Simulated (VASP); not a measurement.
Runs of VASP 6.6.1 on MgS. The structure is that of space group F-43m (No. 216), or close to it. The cells are those of the table. 

```tsv
task	cell	cutoff (eV)	smearing	gap on the mesh (eV)	pressure (GPa)
single point	a = 4.014, b = 4.014, c = 3.972 Å, angles 60.3, 60.3, 59.3°, 2 atoms	600	gaussian 0.01 eV	3.29	-0.2
relaxation of the atoms	atoms relaxed from a = 4.019, b = 4.019, c = 3.981 Å, angles 60.3, 60.3, 59.4°, 2 atoms	520	gaussian 0.02 eV	(a)	-0.5
relaxation of the atoms	atoms relaxed from a = 4.014, b = 4.014, c = 3.972 Å, angles 60.3, 60.3, 59.3°, 2 atoms	520	gaussian 0.02 eV	3.29	-0.2
single point	a = 4.014, b = 4.014, c = 3.972 Å, angles 60.3, 60.3, 59.3°, 2 atoms	600	gaussian 0.02 eV	3.29	-0.2
single point	a = 4.015, b = 4.015, c = 3.973 Å, angles 60.3, 60.3, 59.3°, 2 atoms	600	gaussian 0.02 eV	3.29	-0.3
```

Alike in all rows: level PBEsol; potentials or basis VASP PAW PBE potentials, release 64 (Mg, S); no spin polarisation; k mesh 6 × 6 × 6.

**Question.** Estimate the missing entries.

**Answer.** (a) 3.27.

Caveats: the PAW data sets were made with another functional, which shifts forces and pressure a little.

A k mesh can miss the band edges.

Wall-clock times with 2 atoms in the input: PBEsol relaxation (2 runs), 11 to 13 s each; PBEsol single point (3 runs), 4.9 to 14 s each. They ran on one MPI rank of Intel Xeon 8481C. Launch command: `mpirun -np 1 vasp_std > vasp.out`. This isn't a like-for-like benchmark. The hosts were shared with other jobs, which can slow a run.
